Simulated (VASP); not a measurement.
Crystal: NbBiF.

```
Nb Bi F
1.0
     4.20327    0.00000    0.00000
    -2.10163    3.64014    0.00000
     0.00000    0.00000    4.17470
Nb Bi F
1 1 1
Direct
  0.00000 0.00000 0.00000
  0.66667 0.33333 0.50000
  0.33333 0.66667 0.50000
```

The cell was generated, and may not be a known phase.

* Program: VASP 6.6.1
* Task: relaxation of cell and atoms
* Functional: PBE
* Potentials or basis: VASP PAW PBE potentials, release 64 (Nb_sv, Bi_d, F)
* Cutoff: 600 eV
* k mesh: 12 × 12 × 12
* Occupations: gaussian, width 0.1 eV
* Spin: no spin polarisation

At the start: pressure -3.9 GPa; volume 21.29 Å³/atom.

Question: How do energy, volume and symmetry change on relaxing?

Answer: Over 17 steps the energy falls by 454.2 meV/atom and the volume is 19.09 Å³/atom (-10.4 %); space group P-6m2 (No. 187, to 0.1 Å) before and after.

Step by step:
```
step  energy change (eV)  largest force (eV/Å)  pressure (GPa)  volume (Å³)
   1              0.0000                0.0000           -3.86        63.87
   2             -0.3838                0.0000            0.65        59.10
   3              0.0723                0.0000           45.02        44.35
   4             -0.6171                0.0000            6.28        55.25
   5             -0.6715                0.0000           15.66        51.12
   6             -0.7675                0.0000           15.82        50.92
   7             -0.9784                0.0000           17.60        50.13
   8              0.2222                0.0000           34.79        47.56
   9             -0.9828                0.0000           18.15        49.98
  10             -1.1561                0.0000           12.50        51.73
  11             -1.3557                0.0000            1.71        56.28
  12             -1.3615                0.0000            0.10        57.16
  13             -1.3616                0.0000           -0.16        57.31
  14             -1.3619                0.0000           -0.13        57.30
  15             -1.3624                0.0000           -0.05        57.27
  16             -1.3620                0.0000            0.11        57.21
  17             -1.3625                0.0000           -0.01        57.26
```

Final structure:
```xyz
3
Lattice="4.6786 0.0000 0.0000 -2.3393 4.0518 0.0000 0.0000 0.0000 3.0203" Properties=species:S:1:pos:R:3 pbc="T T T"
Nb    0.0000    0.0000    0.0000
Bi    2.3393    1.3506    1.5102
F     0.0000    2.7012    1.5102
```

Caveat: a cell axis changed by over 15 % at a fixed basis, so the end point is rough.

Cost: the PBE cell relaxation behind this (3 atoms in its input) needed 21 min on one MPI rank of Intel Xeon 6975P-C (Granite Rapids). The command was `mpirun -np 1 vasp_std > vasp.out`. The host was shared with other jobs, which can slow a run.
